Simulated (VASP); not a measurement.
# NdBi2S3 (P-3m1) in VASP: relaxation of cell and atoms with PBE

Aim: the relaxation of cell and atoms of NdBi2S3 with PBE.

Program: VASP 6.6.1. These are calculated values, not measurements. Logs are shortened: lines on timing, memory, paths and dates and some standing lists are left out, and cuts for length are marked.

### 1 The cell of the first run

The structure is trigonal, space group P-3m1 (No. 164). Conventional cell: a = 4.920 Å, b = 4.920 Å, c = 6.769 Å, α = 90.00°, β = 90.00°, γ = 120.00°. Nd (site symmetry -3m) has 8 S at 3.02 to 3.38 Å and 6 Bi at 3.79 Å within 4.0 Å. Within 3.9 Å of Bi (site symmetry 3m) lie 8 S at 2.97 to 3.53 Å and 3 Bi at 3.33 Å and 3 Nd at 3.79 Å. Within 4.0 Å of S (site symmetry 3m) lie 3 Nd at 3.02 Å and 5 Bi at 3.21 to 3.53 Å and 6 S at 3.49 to 3.70 Å. S (site symmetry -3m) has 6 Bi at 2.97 Å and 2 Nd at 3.38 Å and 6 S at 3.70 Å within 3.9 Å.

The cell was generated, and may not be a known phase.

### 2 Relaxation of cell and atoms, PBE

Contents of INCAR:

```
SYSTEM = NdBi2S3
  PREC = Accurate
  ENCUT = 500
  EDIFF = 1E-7
  ISMEAR = 0
  SIGMA = 0.1
  LREAL = .False.
  LASPH = .True.
  NELM = 200
  ALGO = Normal
  ISIF = 3
  LWAVE = .False.
  LCHARG = .False.
  GGA = PE
  IBRION = 2
  NSW = 100
  EDIFFG = -0.01
  GGA_COMPAT = .False.
  NELMIN = 4
  LMAXMIX = 6
```

Contents of KPOINTS:

```
regular mesh
0
Gamma
  6 6 6
  0 0 0
```

Contents of POSCAR:

```
NdBi2S3
1.0
    4.9202683099      0.0000000000      0.0000000000
   -2.4601341549      4.2610773498      0.0000000000
    0.0000000000      0.0000000000      6.7694207732
Nd Bi S
1 2 3
Direct
    0.0000000000      0.0000000000      0.0000000000
    0.3333333333      0.6666666667      0.3710686617
    0.6666666667      0.3333333333      0.6289313383
    0.3333333333      0.6666666667      0.8498488169
    0.6666666667      0.3333333333      0.1501511831
    0.0000000000      0.0000000000      0.5000000000
```

Potentials or basis: VASP PAW PBE potentials, release 64 (Nd_3, Bi_d, S), 4f in core.

Launch:

```console
$ cat potpaw_PBE.64/Nd_3/POTCAR potpaw_PBE.64/Bi_d/POTCAR potpaw_PBE.64/S/POTCAR > POTCAR
$ mpirun -np 1 vasp_std > vasp.out
```

OUTCAR:

```text
SYSTEM = NdBi2S3
   PREC = Accurate
   ENCUT = 500
   EDIFF = 1E-7
   ISMEAR = 0
   LREAL = .False.
   LASPH = .True.
   NELM = 200
   ISIF = 3
   GGA = PE
   IBRION = 2
   NSW = 100
   EDIFFG = -0.01
   NELMIN = 4

 ion  position               nearest neighbor table
   1  0.000  0.000  0.000-   4 3.02   5 3.02   4 3.02   5 3.02   5 3.02   4 3.02   2 3.79   3 3.79
                             2 3.79   3 3.79   2 3.79   3 3.79
   2  0.333  0.667  0.371-   6 2.97   6 2.97   6 2.97   5 3.21   5 3.21   5 3.21   4 3.24   3 3.33
                             3 3.33   3 3.33   1 3.79   1 3.79   1 3.79
   3  0.667  0.333  0.629-   6 2.97   6 2.97   6 2.97   4 3.21   4 3.21   4 3.21   5 3.24   2 3.33
                             2 3.33   2 3.33   1 3.79   1 3.79   1 3.79
   4  0.333  0.667  0.850-   1 3.02   1 3.02   1 3.02   3 3.21   3 3.21   3 3.21   2 3.24
   5  0.667  0.333  0.150-   1 3.02   1 3.02   1 3.02   2 3.21   2 3.21   2 3.21   3 3.24
   6  0.000  0.000  0.500-   2 2.97   3 2.97   2 2.97   3 2.97   3 2.97   2 2.97

  LATTYP: Found a hexagonal cell.
 ALAT       =     4.9202683099
 C/A-ratio  =     1.3758235012

  Lattice vectors:

 A1 = (   4.9202683099,   0.0000000000,   0.0000000000)
 A2 = (  -2.4601341549,   4.2610773498,   0.0000000000)
 A3 = (   0.0000000000,   0.0000000000,   6.7694207732)

Analysis of symmetry for initial positions (statically):
=====================================================================
 Subroutine PRICEL returns:
 Original cell was already a primitive cell.

 Routine SETGRP: Setting up the symmetry group for a
 hexagonal supercell.

 Subroutine GETGRP returns: Found 12 space group operations
 (whereof 12 operations were pure point group operations)
 out of a pool of 24 trial point group operations.

The static configuration has the point symmetry D_3d.

Analysis of symmetry for dynamics (positions and initial velocities):
=====================================================================
 Subroutine PRICEL returns:
 Original cell was already a primitive cell.

 Routine SETGRP: Setting up the symmetry group for a
 hexagonal supercell.

 Subroutine GETGRP returns: Found 12 space group operations
 (whereof 12 operations were pure point group operations)
 out of a pool of 24 trial point group operations.

The dynamic configuration has the point symmetry D_3d.

 Subroutine INISYM returns: Found 12 space group operations
 (whereof 12 operations are pure point group operations),
 and found     1 'primitive' translations

----------------------------------------------------------------------------------------

                                     Primitive cell

  volume of cell :     141.9253
[... 116 lines left out ...]
     AMIX     =   0.40;   BMIX     =  1.00
     AMIX_MAG =   1.60;   BMIX_MAG =  1.00
  volume/ion in A,a.u.               =      23.65       159.63
  Fermi-wavevector in a.u.,A,eV,Ry     =   1.221815  2.308896 20.311224  1.492833
  Thomas-Fermi vector in A             =   2.356984
   LORBIT       =      0    0 simple, 1 ext, 2 COOP (PROOUT), +10 PAW based schemes
   GGA     = PE    functional components
   LHFCALC =     F    Hartree Fock is set to
   AEXX    =    0.0000 exact exchange contribution
   IVDW    =     0    specifies the selected vdW correction
   LEPSILON=     F    determine dielectric tensor
   LRPA    =     F    only Hartree local field effects (RPA)
 conjugate gradient relaxation of ions
 non-spin polarized calculation
 Gauss-broadening in eV      SIGMA  =   0.10
  energy-cutoff  :      500.00
  volume of cell :      141.93
 maximum number of plane-waves:      3627
   NGX = 17   NGY = 17   NGZ = 25

--------------------------------------- Ionic step        1  -------------------------------------------

 number of electron      59.0000013 magnetization

 Free energy of the ion-electron system (eV)
  ---------------------------------------------------
  ext. energy  EPLUGINS =         0.00000000
  ---------------------------------------------------
  free energy    TOTEN  =       -28.61284433 eV

  energy without entropy =      -28.59112464  energy(sigma->0) =      -28.60198448

------------------------ aborting loop because EDIFF is reached ----------------------------------------

  FORCE on cell =-STRESS in cart. coord.  units (eV):
  Direction    XX          YY          ZZ          XY          YZ          ZX
  --------------------------------------------------------------------------------------
  -------------------------------------------------------------------------------------
  Total       -0.3091631     -0.3091631      0.0448939     -0.0000000      0.0000000      0.0000000
  in kB       -3.4901057     -3.4901057      0.5068017     -0.0000000      0.0000000      0.0000000
  external PRESSURE =      -2.1578033 kB  Pullay stress =       0.0000000 kB
[... 101 lines left out ...]
  FREE ENERGIE OF THE ION-ELECTRON SYSTEM (eV)
  ---------------------------------------------------
  free  energy   TOTEN  =       -28.6154883284 eV

  energy  without entropy=      -28.5946156172  energy(sigma->0) =      -28.60505197

 E-fermi :   6.6234     XC(G=0): -10.0447

 val. band max:        6.6155620616   @ k =   0.0000   0.3333   0.3333
 cond. band min:       6.6419664458   @ k =   0.1667   0.1667   0.5000
 fundamental gap:      0.0264043842
 Fermi energy:         6.6233783811

 k-point     1 :       0.0000    0.0000    0.0000
  band No.  band energies     occupation
      1     -32.5881      2.00000
      2     -16.9240      2.00000
      3     -16.9240      2.00000
      4     -16.9050      2.00000
      5     -16.9050      2.00000
      6     -16.8719      2.00000
[... 901 lines left out ...]
     34       8.1153      0.00000
     35       8.4705      0.00000

 [... further k-points ...]

[... ionic steps 4 to 34 ...]

--------------------------------------- Ionic step       35  -------------------------------------------

 number of electron      59.0000021 magnetization

------------------------ aborting loop because EDIFF is reached ----------------------------------------
[... 75 lines left out ...]
--------------------------------------- Ionic step       37  -------------------------------------------

 number of electron      59.0000025 magnetization

 Free energy of the ion-electron system (eV)
  ---------------------------------------------------
  ext. energy  EPLUGINS =         0.00000000
  ---------------------------------------------------
  free energy    TOTEN  =       -28.93156796 eV

  energy without entropy =      -28.91535791  energy(sigma->0) =      -28.92346293

 E-fermi :   6.1254     XC(G=0):  -9.6827

 val. band max:        6.1029006159   @ k =   0.1667   0.1667   0.1667
 cond. band min:       6.1260762200   @ k =   0.0000   0.3333   0.3333
 fundamental gap:      0.0231756041
 Fermi energy:         6.1254039196

 k-point     1 :       0.0000    0.0000    0.0000
  band No.  band energies     occupation
      1     -33.0414      2.00000
      2     -17.4941      2.00000
      3     -17.4941      2.00000
      4     -17.4856      2.00000
      5     -17.4856      2.00000
      6     -17.4330      2.00000
[... 936 lines left out ...]
  FREE ENERGIE OF THE ION-ELECTRON SYSTEM (eV)
  ---------------------------------------------------
  free  energy   TOTEN  =       -28.9315679603 eV

  energy  without entropy=      -28.9153579080  energy(sigma->0) =      -28.92346293

 reached required accuracy - stopping structural energy minimisation
```

Wall time 30 min (1 thread of Intel Xeon 6975P-C (Granite Rapids), shared host); peak memory 0.37 GiB.

Results:

```yaml
Free_energy: -28.9316 eV
Relaxed_volume: 26.92 Å³/atom
Relaxed_cell: a = 4.513 Å, b = 4.513 Å, c = 9.159 Å, α = 90.00°, β = 90.00°, γ = 120.00°
Space_group_after_relaxing_to_0.1_Å: P-3m1 (No. 164)
Energy_gained_by_relaxing: 53.1 meV/atom
Ionic_steps: 37
Pressure_after_relaxing: 0.0 GPa
Largest_force_after_relaxing: 0.009 eV/Å
Band_gap_on_the_k_mesh: zero (an odd number of electrons rules out a gap without spin polarisation)
```

Forces on the atoms (eV/Å):
```
Nd   0.000  0.000  0.000
Bi   0.000  0.000 -0.007
Bi   0.000  0.000  0.007
S    0.000  0.000  0.009
S    0.000  0.000 -0.009
S    0.000  0.000  0.000
```

Step by step:
```tsv
step	energy change (eV)	largest force (eV/Å)	pressure (GPa)	volume (Å³)
1	0.0000	0.0885	-0.22	141.93
2	-0.0022	0.0978	0.15	141.27
3	-0.0026	0.1049	0.40	140.84
4	-0.0040	0.0962	0.38	140.91
5	-0.0077	0.0689	0.33	141.13
6	-0.0121	0.0693	0.26	141.57
7	-0.0073	0.1989	0.23	142.40
8	-0.0125	0.1045	0.23	141.78
9	-0.0154	0.0915	-0.07	142.62
10	-0.0188	0.1054	-0.77	144.65
11	-0.0197	0.1078	-0.78	144.74
12	-0.0224	0.1155	-0.80	145.02
13	-0.0287	0.1307	-0.84	145.58
14	-0.0435	0.1618	-0.89	146.66
15	-0.0808	0.2204	-0.94	148.71
16	-0.1521	0.3086	-0.99	152.40
17	-0.1521	0.4653	-0.96	158.17
18	-0.1783	0.3777	-1.00	154.84
19	-0.1816	0.3962	-0.99	155.63
20	-0.1992	0.3969	-0.11	155.33
21	-0.1993	0.3977	-0.05	155.31
22	-0.2135	0.3838	0.08	155.19
23	-0.2492	0.3143	0.51	154.83
24	-0.2727	0.1385	1.53	154.12
25	-0.2744	0.1097	1.27	154.28
26	-0.2858	0.0902	0.72	155.85
27	-0.2920	0.1027	-0.11	158.41
28	-0.2921	0.1009	-0.04	158.19
29	-0.2951	0.0953	-0.03	158.40
30	-0.3030	0.0785	0.01	159.00
31	-0.3137	0.0443	0.08	160.16
32	-0.3091	0.2025	0.26	162.35
33	-0.3164	0.0960	0.15	160.98
34	-0.3176	0.0258	-0.27	162.14
35	-0.3177	0.0406	-0.19	161.89
36	-0.3187	0.0114	-0.04	161.59
37	-0.3187	0.0085	-0.01	161.54
```

Final structure:
```
Nd Bi S
1.0
     4.51281    0.00000    0.00000
    -2.25640    3.90821    0.00000
     0.00000    0.00000    9.15915
Nd Bi S
1 2 3
Direct
  0.00000 0.00000 0.00000
  0.33333 0.66667 0.37375
  0.66667 0.33333 0.62625
  0.33333 0.66667 0.85223
  0.66667 0.33333 0.14777
  0.00000 0.00000 0.50000
```

Levels at points of the mesh, in eV from the Fermi level:
| k point | band 25 | band 26 | band 27 | band 28 | band 29 | band 30 | band 31 | band 32 | band 33 | band 34 |
| --- | --- | --- | --- | --- | --- | --- | --- | --- | --- | --- |
| (0.00, 0.00, 0.00) | -2.73 | -2.40 | -2.40 | -2.39 | -1.69 | -1.44 | -1.44 | 1.05 | 1.05 | 1.25 |
| (0.50, 0.00, 0.00) | -3.58 | -2.96 | -2.89 | -2.16 | -1.15 | 0.33 | 0.58 | 1.07 | 1.46 | 2.32 |
| (0.00, 0.00, 0.50) | -2.88 | -2.66 | -2.57 | -2.57 | -1.16 | -1.16 | -0.81 | 0.31 | 0.90 | 0.90 |
| (0.50, 0.00, 0.50) | -3.35 | -3.14 | -2.98 | -2.65 | -0.85 | 0.51 | 0.72 | 1.31 | 1.48 | 1.86 |

Caveat: a cell axis changed by over 15 % at a fixed basis, so the end point is rough; spin-orbit coupling is left out, which moves the levels of the heavy elements; the 4f electrons are frozen in the core, so they carry no moment and show no levels; an odd number of electrons without spin polarisation forces a metal; a magnetic or distorted state may lie lower; the run has no spin polarisation.

The gap in the log of VASP goes by the Fermi energy; the results here count the filled bands.